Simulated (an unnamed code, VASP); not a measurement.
**CdSn2O3: VASP beside the unnamed code**

```
Cd Sn O
1.0
     4.74329    0.00000    0.00000
    -2.37165    4.10781    0.00000
     0.00000    0.00000    5.96579
Cd Sn O
1 2 3
Direct
  0.00000 0.00000 0.00000
  0.33333 0.66667 0.50000
  0.66667 0.33333 0.50000
  0.50000 0.00000 0.00000
  0.00000 0.50000 0.00000
  0.50000 0.50000 0.00000
```

Alike in both runs: task relaxation of cell and atoms; functional PBE; k mesh 6 × 6 × 4; occupations gaussian, width 0.1 eV; no spin polarisation.

|  | VASP | unnamed code |
| --- | --- | --- |
| version | VASP 6.6.1 | unnamed code |
| potentials or method | VASP PAW PBE potentials, release 64 (Cd, Sn_d, O), cutoff 600 eV | scalar-relativistic, plane waves, PAW |
| valence electrons in the cell | 58 | 66 |

```tsv
	VASP	unnamed code	unnamed code less VASP
gap on the k mesh at the Fermi level, each at its own relaxed structure (eV)	none	none	-
relaxed volume (Å³/atom)	16.30	16.71	+0.412
relaxed length of the cell vector where the two differ most in proportion (Å)	6.024	6.127	+0.1029
```

A gap of «none» marks a metal or a gap that the smearing closes. VASP's potentials hold 58 valence electrons a cell and the unnamed code's 66, so a difference there can come from the potentials and not from the codes.

Noted on VASP's run: the volume moved by over 15 %.

How long it took:

- unnamed code: 59 s of wall time on 1 thread of an Intel Xeon 6975P-C (Granite Rapids), started by `dft run input.yaml --threads 1 --pin off --max-ram 2560MiB --backend cpu --events-out ev --progress --plain --runs-dir out`.

Each run was timed once on a host shared with other jobs, which can slow it. The unnamed code's time covers its whole relaxation, of 19 steps. The unnamed code was a development build.
